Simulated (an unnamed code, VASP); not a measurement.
**CuSi32Ni32: VASP beside the unnamed code**

```
Si Ni Cu
1.0
    10.27682    0.00000    0.00000
     5.13841    6.79412    0.00000
     0.00000    0.00000   11.19701
Si Ni Cu
32 32 1
Direct
  0.22511 0.37373 0.29171
  0.44500 0.87507 0.30573
  0.02524 0.12474 0.20698
  0.27492 0.62546 0.20695
  0.22192 0.87507 0.45758
  0.47327 0.37106 0.46110
  0.02844 0.62164 0.03970
  0.28197 0.11974 0.04093
  0.22356 0.37486 0.79394
  0.47347 0.87507 0.79451
  0.02712 0.12518 0.70747
  0.27721 0.62490 0.70747
  0.22305 0.87506 0.95460
  0.47383 0.37755 0.95459
  0.03042 0.62294 0.54595
  0.27404 0.12596 0.54538
  0.72377 0.37635 0.29173
  0.97411 0.87504 0.29264
  0.52095 0.15244 0.19362
  0.79838 0.59768 0.19357
  0.73196 0.87506 0.47867
  0.96926 0.37908 0.46111
  0.52660 0.63041 0.04095
  0.77505 0.12844 0.03970
  0.72334 0.37527 0.79393
  0.97675 0.87510 0.79547
  0.52648 0.12512 0.70838
  0.77649 0.62503 0.70837
  0.72291 0.87506 0.95435
  0.97627 0.37262 0.95459
  0.52496 0.62413 0.54534
  0.77825 0.12719 0.54595
  0.18294 0.13419 0.34568
  0.44207 0.61597 0.34564
  0.06637 0.36593 0.15322
  0.30477 0.87517 0.15369
  0.19198 0.62521 0.40606
  0.43301 0.13305 0.41125
  0.05973 0.87509 0.09296
  0.30334 0.38304 0.08926
  0.19408 0.12354 0.84302
  0.44247 0.62663 0.84302
  0.05791 0.37480 0.65811
  0.30763 0.87503 0.65634
  0.19341 0.62442 0.90524
  0.44296 0.12629 0.90632
  0.05914 0.87505 0.59557
  0.30758 0.37463 0.59635
  0.69154 0.13138 0.34600
  0.94789 0.61867 0.34597
  0.55731 0.38409 0.15322
  0.81855 0.87501 0.14601
  0.69106 0.61702 0.41124
  0.94214 0.12490 0.40609
  0.56008 0.87504 0.09272
  0.81130 0.36711 0.08927
  0.69224 0.12559 0.84323
  0.94275 0.62454 0.84323
  0.55764 0.37536 0.65809
  0.81168 0.87505 0.66336
  0.69414 0.62386 0.90631
  0.94280 0.12573 0.90524
  0.55580 0.87508 0.59791
  0.80719 0.37546 0.59635
  0.65988 0.87504 0.29472
```

Alike in both runs: functional PBE; k mesh 2 × 2 × 2; occupations methfessel-paxton of order 1, width 0.1 eV; no spin polarisation.

The unnamed code relaxed the structure, and its values are those at the end. VASP's run is a single point on that final structure, the one shown.

```csv
,VASP,unnamed code
version,VASP 6.6.1,unnamed code
potentials or method,"VASP PAW PBE potentials, release 64 (Si, Ni, Cu)",plane-wave PAW DFT
plane-wave cutoff (eV),520,420
valence electrons in the cell,459,723
```

The unnamed code gave:

- rms of the force components (eV/Å): 0.003

Q: What did VASP give for the same quantities?

A: rms of the force components (eV/Å): 0.007.

VASP's potentials hold 459 valence electrons a cell and the unnamed code's 723, so a difference there can come from the potentials and not from the codes.

The k mesh is coarse, so the values compare programs but aren't converged.

Run times:

|  | VASP | unnamed code |
| --- | --- | --- |
| wall time | not given | 12 s |
| run on | 1 MPI rank | 4 threads |
| processor | Intel Xeon Platinum 8481C (Sapphire Rapids) | AMD EPYC 7R13 (Zen 3) |
| GPUs | 1 NVIDIA H100 GPU | 1 NVIDIA H100 GPU |
| launch command | `mpirun -np 1 vasp_std > vasp.out` | not recorded |

Each time is that of a single run on a shared host, so it is rough. The unnamed code's time covers its whole relaxation, of 5 steps. The unnamed code was a development build.
